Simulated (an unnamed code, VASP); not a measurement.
## MgO: VASP beside the unnamed code

```
CELL_PARAMETERS angstrom
0.01040 2.08479 2.08479
2.08479 0.01040 2.08479
2.08479 2.08479 0.01040
ATOMIC_POSITIONS crystal
Mg 0.00000 0.00000 0.00000
O 0.50000 0.50000 0.50000
```

Change from the starting cell: equal xy, yz and zx engineering shears of +0.5 %.

Alike in both runs: task relaxation of the atoms; functional LDA; k mesh 10 × 10 × 10; no spin polarisation.

|  | VASP | unnamed code |
| --- | --- | --- |
| version | VASP 6.6.1 | unnamed code |
| potentials or method | VASP PAW LDA potentials, release 64 (Mg, O), cutoff 520 eV | all-electron LAPW, scalar-relativistic |
| occupations | gaussian, width 0.01 eV | fixed |

|  | VASP | unnamed code | unnamed code less VASP |
| --- | --- | --- | --- |
| gap on the k mesh at the Fermi level, each at its own relaxed structure (eV) | 5.01 | 5.01 | 0.000 |

LDA's correlation is that of Perdew and Zunger in VASP and of Perdew and Wang (1992) in the unnamed code. The unnamed code ran all-electron here, and VASP with PAW potentials.

Noted on VASP's run: the relaxation stopped at its first step, so nothing moved.

Time and hardware:

|  | VASP | unnamed code |
| --- | --- | --- |
| wall time | not given | 17 s |
| run on | 1 core | 1 thread |
| processor | Intel Xeon Platinum 8488C (Sapphire Rapids) | Arm Neoverse V1 |
| launch command | `mpirun -np 1 vasp_std > vasp.out` | `dft run input.yaml --threads 1 --pin off --max-ram 3072MiB --backend cpu --events-out ev --progress --plain --runs-dir out` |

Each time is that of a single run on a host shared with other jobs, which can slow it. The unnamed code's time covers its whole relaxation. The unnamed code was a development build.
